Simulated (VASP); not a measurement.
A run of VASP 6.6.1:

File INCAR:

```
PREC     = Accurate       # precision mode
ENCUT    = 520            # plane-wave cutoff, eV
EDIFF    = 1E-8           # SCF threshold, eV
ISMEAR   = -1             # smearing method
SIGMA    = 0.03           # smearing width, eV
LREAL    = False          # projectors in reciprocal space
LASPH    = True           # aspherical terms in the spheres
NELM     = 100            # most SCF steps
ALGO     = Normal         # electronic algorithm
ISIF     = 2              # what is computed and relaxed
LWAVE    = False          # write WAVECAR
LCHARG   = False          # write CHGCAR
GGA      = PE             # functional
LEFG     = True         
NBANDS   = 33             # bands
```

KPOINTS

```
regular mesh
0
Gamma
  5 5 8
```

POSCAR

```
TaN
1.0
    5.2193379999      0.0000000000      0.0000000000
   -2.6096690000      4.5200792989      0.0000000000
    0.0000000000      0.0000000000      2.9272588394
Ta N
3 3
Direct
    0.0000000000      0.0000000000      0.0000000000
    0.3333333333      0.6666666667      0.5000000000
    0.6666666667      0.3333333333      0.5000000000
    0.5000000000      0.0000000000      0.0000000000
    0.5000000000      0.5000000000      0.0000000000
    0.0000000000      0.5000000000      0.0000000000
```

Potentials or basis: VASP PAW PBE potentials, release 64 (Ta_pv, N).

Launch:

```bash
$ cat potpaw_PBE.64/Ta_pv/POTCAR potpaw_PBE.64/N/POTCAR > POTCAR
$ mpirun -np 1 vasp_std > vasp.out
```

Hardware: 1 thread of Intel(R) Xeon(R) Platinum 8259CL CPU @ 2.50GHz (Skylake/Cascade Lake), with other jobs on the host.

Question: Estimate the wall time of this run.

Answer: Run time: 59 s on 1 thread of Intel(R) Xeon(R) Platinum 8259CL CPU @ 2.50GHz (Skylake/Cascade Lake), with other jobs on the host, peak memory 0.21 GiB. Counts: scf iterations 16, k points 25.
